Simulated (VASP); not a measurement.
Set up this calculation in VASP 6.6.1, as the native input.

* Task: single point
* Functional: PBEsol
* Dispersion: D4
* Potentials or basis: VASP PAW PBE potentials, release 64 (Al, Ga_d, As)
* Cutoff: 500 eV
* k mesh: 8 × 4 × 4
* Occupations: gaussian, width 0.05 eV
* Spin: no spin polarisation
* Dipole correction: no
* Further INCAR settings: ALGO = Normal; EDIFF = 1e-06; NBANDS = 36

The structure of AlGaAs2 lies in POSCAR:

```
AlGaAs2
1.0
    2.0043598368     -3.4716530740      0.0000000000
    2.0043598368      1.1572176913      6.5436546948
   -6.0130795104     -3.4716530740      0.0000000000
Al Ga As
2 2 4
Direct
    0.4463247106      0.9992932608      0.4997644203
    0.0536752894      0.9992932608      0.9997644203
    0.5955916181      0.5003898080      0.0001299360
    0.9044083819      0.5003898080      0.5001299360
    0.4114129905      0.3749921267      0.6249973756
    0.0885870095      0.3749921267      0.1249973756
    0.5561089564      0.8753278045      0.1251092682
   -0.0561089564      0.8753278045      0.6251092682
```

These files were run (other wordings do the same):

INCAR

```
PREC     = Accurate       # precision mode
ENCUT    = 500            # plane-wave cutoff, eV
EDIFF    = 1E-6           # SCF threshold, eV
ISMEAR   = 0              # smearing method
SIGMA    = 0.05           # smearing width, eV
LREAL    = F              # projectors in reciprocal space
LASPH    = T              # aspherical terms in the spheres
NELM     = 120            # most SCF steps
ALGO     = Normal         # electronic algorithm
ISIF     = 2              # what is computed and relaxed
LWAVE    = F              # write WAVECAR
LCHARG   = T              # write CHGCAR
GGA      = PS             # functional
IVDW     = 13             # dispersion correction
LELF     = T              # ELF
LVHAR    = T            
NBANDS   = 36             # bands
GGA_COMPAT= F
```

KPOINTS

```
Automatic mesh
0
Gamma
  8 4 4
```

Potentials or basis: VASP PAW PBE potentials, release 64 (Al, Ga_d, As).

Run with:

```console
$ cat potpaw_PBE.64/Al/POTCAR potpaw_PBE.64/Ga_d/POTCAR potpaw_PBE.64/As/POTCAR > POTCAR
$ mpirun -np 1 vasp_std > vasp.out
```

It gave:

```yaml
Pressure: -2.1 GPa
Largest_force: 0.632 eV/Å
Band_gap_on_the_k_mesh: 0.38 eV
Dispersion_energy_per_atom: -0.215 eV
```

Caveat: semilocal functionals underestimate gaps, and a narrow one can read as zero; the PAW data sets were made with another functional, which shifts forces and pressure a little.

Wall time 5.2 min on 1 thread of Oxide Virtual Turin-like Processor, on a shared host, peak memory 0.42 GiB.
